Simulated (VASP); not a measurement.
# LaOs3 (Pm-3m) in VASP: single point with HSE06

Aim: the single point of LaOs3 with HSE06.

Everything below comes from runs of VASP 6.6.1. Logs are shortened: lines on timing, memory, paths and dates and some standing lists are left out, and cuts for length are marked.

### Step 1. The cell of the first run

The structure is cubic, space group Pm-3m (No. 221). Conventional cell: a = 4.147 Å, b = 4.147 Å, c = 4.147 Å, α = 90.00°, β = 90.00°, γ = 90.00°. La (site symmetry m-3m) has 12 Os at 2.93 Å within 3.9 Å. Within 3.9 Å of Os (site symmetry 4/mmm) lie 4 La at 2.93 Å and 8 Os at 2.93 Å.

### Step 2. Single point, HSE06

The input, POSCAR:

```
LaOs3
1.0
    4.1470735563      0.0000000000      0.0000000000
    0.0000000000      4.1470735563      0.0000000000
    0.0000000000      0.0000000000      4.1470735563
La Os
1 3
Direct
    0.0000000000      0.0000000000      0.0000000000
    0.0000000000      0.5000000000      0.5000000000
    0.5000000000      0.5000000000      0.0000000000
    0.5000000000      0.0000000000      0.5000000000
```

The input, INCAR.step1:

```
SYSTEM = LaOs3
PREC = Accurate
ENCUT = 520
EDIFF = 1E-5
ISMEAR = 0
SIGMA = 0.05
LREAL = .FALSE.
LASPH = .TRUE.
NELM = 60
ALGO = Normal
ISIF = 2
LWAVE = .TRUE.
GGA = PE
NBANDS = 26
KPAR = 4
```

The input, INCAR.step2:

```
SYSTEM = LaOs3
PREC = Accurate
ENCUT = 520
EDIFF = 1E-6
ISMEAR = 0
SIGMA = 0.05
LREAL = .FALSE.
LASPH = .TRUE.
NELM = 60
ALGO = Normal
ISIF = 2
LWAVE = .FALSE.
LCHARG = .TRUE.
GGA = PE
LHFCALC = .TRUE.
HFSCREEN = 0.2079
PRECFOCK = Normal
LVHAR = .TRUE.
ISTART = 1
NBANDS = 26
KPAR = 4
```

The input, KPOINTS:

```
Automatic mesh
0
G
  6 6 6
  0 0 0
```

Potentials or basis: VASP PAW PBE potentials, release 64 (La, Os).

Run with:

```
$ cat potpaw_PBE.64/La/POTCAR potpaw_PBE.64/Os/POTCAR > POTCAR
$ cp INCAR.step1 INCAR
$ mpirun -np 4 vasp_std > vasp.out
$ cp INCAR.step2 INCAR
$ mpirun -np 4 vasp_std > vasp.out
```

OUTCAR:

```text
SYSTEM = LaOs3
   PREC = Accurate
   ENCUT = 520
   EDIFF = 1E-6
   ISMEAR = 0
   LREAL = .FALSE.
   LASPH = .TRUE.
   NELM = 60
   ISIF = 2
   GGA = PE
   LHFCALC = .TRUE.
   HFSCREEN = 0.2079
   PRECFOCK = Normal
   ISTART = 1

 ion  position               nearest neighbor table
   1  0.000  0.000  0.000-   2 2.93   3 2.93   4 2.93   2 2.93   4 2.93   2 2.93   3 2.93   2 2.93
                             3 2.93   4 2.93   4 2.93   3 2.93
   2  0.000  0.500  0.500-   1 2.93   3 2.93   4 2.93   1 2.93   3 2.93   1 2.93   4 2.93   1 2.93
                             3 2.93   4 2.93   3 2.93   4 2.93
   3  0.500  0.500  0.000-   1 2.93   2 2.93   4 2.93   2 2.93   4 2.93   1 2.93   4 2.93   4 2.93
                             1 2.93   2 2.93   2 2.93   1 2.93
   4  0.500  0.000  0.500-   1 2.93   2 2.93   3 2.93   1 2.93   3 2.93   2 2.93   3 2.93   3 2.93
                             1 2.93   2 2.93   1 2.93   2 2.93

  LATTYP: Found a simple cubic cell.
 ALAT       =     4.1470735563

  Lattice vectors:

 A1 = (   4.1470735563,   0.0000000000,   0.0000000000)
 A2 = (   0.0000000000,   4.1470735563,   0.0000000000)
 A3 = (   0.0000000000,   0.0000000000,   4.1470735563)

Analysis of symmetry for initial positions (statically):
=====================================================================
 Subroutine PRICEL returns:
 Original cell was already a primitive cell.

 Routine SETGRP: Setting up the symmetry group for a
 simple cubic supercell.

 Subroutine GETGRP returns: Found 48 space group operations
 (whereof 48 operations were pure point group operations)
 out of a pool of 48 trial point group operations.

The static configuration has the point symmetry O_h .

Analysis of symmetry for dynamics (positions and initial velocities):
=====================================================================
 Subroutine PRICEL returns:
 Original cell was already a primitive cell.

 Routine SETGRP: Setting up the symmetry group for a
 simple cubic supercell.

 Subroutine GETGRP returns: Found 48 space group operations
 (whereof 48 operations were pure point group operations)
 out of a pool of 48 trial point group operations.

The dynamic configuration has the point symmetry O_h .

 Subroutine INISYM returns: Found 48 space group operations
 (whereof 48 operations are pure point group operations),
 and found     1 'primitive' translations

----------------------------------------------------------------------------------------

                                     Primitive cell

  volume of cell :      71.3223

  direct lattice vectors                    reciprocal lattice vectors
     4.147073556  0.000000000  0.000000000     0.241133895  0.000000000  0.000000000
     0.000000000  4.147073556  0.000000000     0.000000000  0.241133895  0.000000000
     0.000000000  0.000000000  4.147073556     0.000000000  0.000000000  0.241133895

  length of vectors
     4.147073556  4.147073556  4.147073556     0.241133895  0.241133895  0.241133895

  position of ions in fractional coordinates (direct lattice)
     0.000000000  0.000000000  0.000000000
     0.000000000  0.500000000  0.500000000
     0.500000000  0.500000000  0.000000000
     0.500000000  0.000000000  0.500000000

  ion indices of the primitive-cell ions
   primitive index   ion index
                 1           1
                 2           2
                 3           3
                 4           4

----------------------------------------------------------------------------------------

 KPOINTS: Automatic mesh

Automatic generation of k-mesh.
 Grid dimensions read from file:
 generate k-points for:    6    6    6

 Generating k-lattice:

  Cartesian coordinates                     Fractional coordinates (reciprocal lattice)
     0.040188983  0.000000000  0.000000000     0.166666667  0.000000000  0.000000000
     0.000000000  0.040188983  0.000000000     0.000000000  0.166666667  0.000000000
     0.000000000  0.000000000  0.040188983     0.000000000  0.000000000  0.166666667

  Length of vectors
     0.040188983  0.040188983  0.040188983

  Shift w.r.t. Gamma in fractional coordinates (k-lattice)
     0.000000000  0.000000000  0.000000000

 Subroutine IBZKPT returns following result:
 ===========================================

 Found     20 irreducible k-points:

 Following reciprocal coordinates:
            Coordinates               Weight
  0.000000  0.000000  0.000000      1.000000
  0.166667  0.000000  0.000000      6.000000
  0.333333  0.000000  0.000000      6.000000
  0.500000  0.000000  0.000000      3.000000
  0.166667  0.166667  0.000000     12.000000
  0.333333  0.166667  0.000000     24.000000
[... 12 lines left out ...]
  0.500000  0.500000  0.333333      6.000000
  0.500000  0.500000  0.500000      1.000000
   k-points           NKPTS =     20   k-points in BZ     NKDIM =    216   number of bands    NBANDS=     26
   number of dos      NEDOS =    301   number of ions     NIONS =      4
   total plane-waves  NPLWV =  32768
   dimension x,y,z NGX =    32 NGY =   32 NGZ =   32
   dimension x,y,z NGXF=    64 NGYF=   64 NGZF=   64
   ions per type =               1   3
   NGX,Y,Z   is equivalent  to a cutoff of  12.83, 12.83, 12.83 a.u.
   NGXF,Y,Z  is equivalent  to a cutoff of  25.66, 25.66, 25.66 a.u.
 SYSTEM =  LaOs3
   PREC   = accura    normal or accurate (medium, high low for compatibility)
   ISTART =      1    job   : 0-new  1-cont  2-samecut
   ICHARG =      0    charge: 1-file 2-atom 10-const
   ISPIN  =      1    spin polarized calculation?
   LNONCOLLINEAR =      F non collinear calculations
   LSORBIT =      F    spin-orbit coupling
   LASPH  =      T    aspherical Exc in radial PAW
   ENCUT  =  520.0 eV  38.22 Ry    6.18 a.u.   7.71  7.71  7.71*2*pi/ulx,y,z
   NELM   =     60;   NELMIN=  2; NELMDL=  0     # of ELM steps
   EDIFF  = 0.1E-05   stopping-criterion for ELM
   LREAL  =      F    real-space projection
   EDIFFG = 0.1E-04   stopping-criterion for IOM
   NSW    =      0    number of steps for IOM
   IBRION =     -1    ionic relax: 0-MD 1-quasi-New 2-CG
   NFREE  =      0    steps in history (QN), initial steepest desc. (CG)
   ISIF   =      2    stress and relaxation
   ISYM   =      3    0-nonsym 1-usesym 2-fastsym
   POTIM  = 0.5000    time-step for ionic-motion
   TEBEG  =    0.0;   TEEND  =   0.0 temperature during run
   PSTRESS=    0.0 pullay stress
   NELECT =      35.0000    total number of electrons
   NUPDOWN=      -1.0000    fix difference up-down
   EMIN   =  10.00;   EMAX   =-10.00  energy-range for DOS
   EFERMI =   0.00;   METHOD = LEGACY
   ISMEAR =     0;   SIGMA  =   0.05  broadening in eV -4-tet -1-fermi 0-gaus
   EFERMI_NEDOS =   21; number of points for ismear=-14 and -15
   IALGO  =     38    algorithm
   IMIX   =      1    mixing-type and parameters
     AMIX     =   0.40;   BMIX     =  1.00
     AMIX_MAG =   1.60;   BMIX_MAG =  1.00
  volume/ion in A,a.u.               =      17.83       120.33
  Fermi-wavevector in a.u.,A,eV,Ry     =   1.291286  2.440177 22.686620  1.667420
  Thomas-Fermi vector in A             =   2.423065
   LORBIT       =      0    0 simple, 1 ext, 2 COOP (PROOUT), +10 PAW based schemes
   GGA     = PE    functional components
   LHFCALC =     T    Hartree Fock is set to
   PRECFOCK=normal    Normal, Fast or Accurate (Low or Medium for compatibility)
   ENCUT4O =  -1.0   cutoff for four orbital integrals eV
   NKREDX  =     1    reduce k-point grid by
   NKREDY  =     1    reduce k-point grid by
   NKREDZ  =     1    reduce k-point grid by
   AEXX    =    0.2500 exact exchange contribution
   HFSCREEN=    0.2079 screening length (either q_TF or 0.3 A-1)
   HFSCREENC=   0.2079 screening length for correlation (either q_TF or 0.3 A-1)
   ENCUTFOCK=  -1.0 apply spherical cutoff to Coloumb kernel
   IVDW    =     0    specifies the selected vdW correction
   LEPSILON=     F    determine dielectric tensor
   LRPA    =     F    only Hartree local field effects (RPA)
 non-spin polarized calculation
 Gauss-broadening in eV      SIGMA  =   0.05
  energy-cutoff  :      520.00
  volume of cell :       71.32
 maximum number of plane-waves:      1936
 NGX is ok and might be reduce to    32

 number of electron      35.0000006 magnetization

 Free energy of the ion-electron system (eV)
  ---------------------------------------------------
  ext. energy  EPLUGINS =         0.00000000
  ---------------------------------------------------
  free energy    TOTEN  =       -40.38937843 eV

  energy without entropy =      -40.38814564  energy(sigma->0) =      -40.38876203

 E-fermi :   8.1516     XC(G=0): -10.3847

 val. band max:        8.0618950230   @ k =   0.1667   0.1667   0.1667
 cond. band min:       8.1910647049   @ k =   0.3333   0.3333   0.3333
 fundamental gap:      0.1291696819
 Fermi energy:         8.1516142332

 k-point     1 :       0.0000    0.0000    0.0000
  band No.  band energies     occupation
      1     -24.6139      2.00000
      2      -7.4758      2.00000
      3      -7.4758      2.00000
      4      -7.4758      2.00000
      5       0.1688      2.00000
      6       2.4980      2.00000
[... 18 lines left out ...]
     25      14.6475      0.00000
     26      14.6475      0.00000

 k-point     2 :       0.1667    0.0000    0.0000
  band No.  band energies     occupation
      1     -24.5977      2.00000
      2      -7.7349      2.00000
      3      -7.5190      2.00000
      4      -7.5190      2.00000
      5       0.6329      2.00000
      6       2.8426      2.00000
[... 18 lines left out ...]
     25      14.7252      0.00000
     26      14.7252      0.00000

 k-point     3 :       0.3333    0.0000    0.0000
  band No.  band energies     occupation
      1     -24.5652      2.00000
      2      -8.1948      2.00000
      3      -7.6030      2.00000
      4      -7.6030      2.00000
      5       1.7452      2.00000
      6       3.6561      2.00000
[... 456 lines left out ...]
 k-point    19 :       0.5000    0.5000    0.3333
  band No.  band energies     occupation
      1     -24.5242      2.00000
      2      -7.8966      2.00000
      3      -7.8966      2.00000
      4      -7.8060      2.00000
      5       2.3675      2.00000
      6       2.5292      2.00000
[... 18 lines left out ...]
     25      13.8026      0.00000
     26      14.5722      0.00000

 k-point    20 :       0.5000    0.5000    0.5000
  band No.  band energies     occupation
      1     -24.5257      2.00000
      2      -7.8169      2.00000
      3      -7.8169      2.00000
      4      -7.8169      2.00000
      5       2.1240      2.00000
      6       2.1240      2.00000
[... 18 lines left out ...]
     25      13.6351      0.00000
     26      13.6351      0.00000

------------------------ aborting loop because EDIFF is reached ----------------------------------------

  FORCE on cell =-STRESS in cart. coord.  units (eV):
  Direction    XX          YY          ZZ          XY          YZ          ZX
  --------------------------------------------------------------------------------------
  -------------------------------------------------------------------------------------
  Total       -2.0585972     -2.0585972     -2.0585972     -0.0000000      0.0000000      0.0000000
  in kB      -46.2441437    -46.2441437    -46.2441437     -0.0000000      0.0000000      0.0000000
  external PRESSURE =     -46.2441437 kB  Pullay stress =       0.0000000 kB

 VOLUME and BASIS-vectors are now :
 -----------------------------------------------------------------------------
  energy-cutoff  :      520.00
  volume of cell :       71.32
      direct lattice vectors                 reciprocal lattice vectors
     4.147073556  0.000000000  0.000000000     0.241133895  0.000000000  0.000000000
     0.000000000  4.147073556  0.000000000     0.000000000  0.241133895  0.000000000
     0.000000000  0.000000000  4.147073556     0.000000000  0.000000000  0.241133895

 POSITION                                       TOTAL-FORCE (eV/Angst)
 -----------------------------------------------------------------------------------
      0.00000      0.00000      0.00000         0.000000      0.000000      0.000000
      0.00000      2.07354      2.07354         0.000000      0.000000      0.000000
      2.07354      2.07354      0.00000         0.000000      0.000000      0.000000
      2.07354      0.00000      2.07354         0.000000      0.000000      0.000000
 -----------------------------------------------------------------------------------
    total drift:                                0.000000     -0.000005     -0.000001

  FREE ENERGIE OF THE ION-ELECTRON SYSTEM (eV)
  ---------------------------------------------------
  free  energy   TOTEN  =       -40.3893784301 eV

  energy  without entropy=      -40.3881456392  energy(sigma->0) =      -40.38876203
```

It took 2.3 h on 4 MPI ranks of Intel Xeon Platinum 8488C (Sapphire Rapids), shared host; peak memory 0.34 GiB.

What came out:

```
Free energy            : -40.3894 eV
Pressure               : -4.6 GPa
Band gap on the k mesh : zero (an odd number of electrons rules out a gap without spin polarisation)
```

Levels at points of the mesh, in eV from the Fermi level:
| k point | band 15 | band 16 | band 17 | band 18 | band 19 | band 20 |
| --- | --- | --- | --- | --- | --- | --- |
| (0.00, 0.00, 0.00) | 1.18 | 1.18 | 2.90 | 3.26 | 3.26 | 3.26 |
| (0.50, 0.00, 0.00) | -0.74 | -0.52 | -0.48 | -0.29 | -0.29 | 1.56 |
| (0.50, 0.50, 0.00) | -1.26 | -0.57 | -0.55 | -0.55 | -0.52 | -0.17 |
| (0.50, 0.50, 0.50) | -1.03 | -1.03 | -0.32 | 2.79 | 2.79 | 2.79 |

Caveat: the cell stands under tension; the PAW data sets were made with another functional, which shifts forces and pressure a little; spin-orbit coupling is left out, which moves the levels of the heavy elements.

The gap in the log of VASP goes by the Fermi energy; the results here count the filled bands.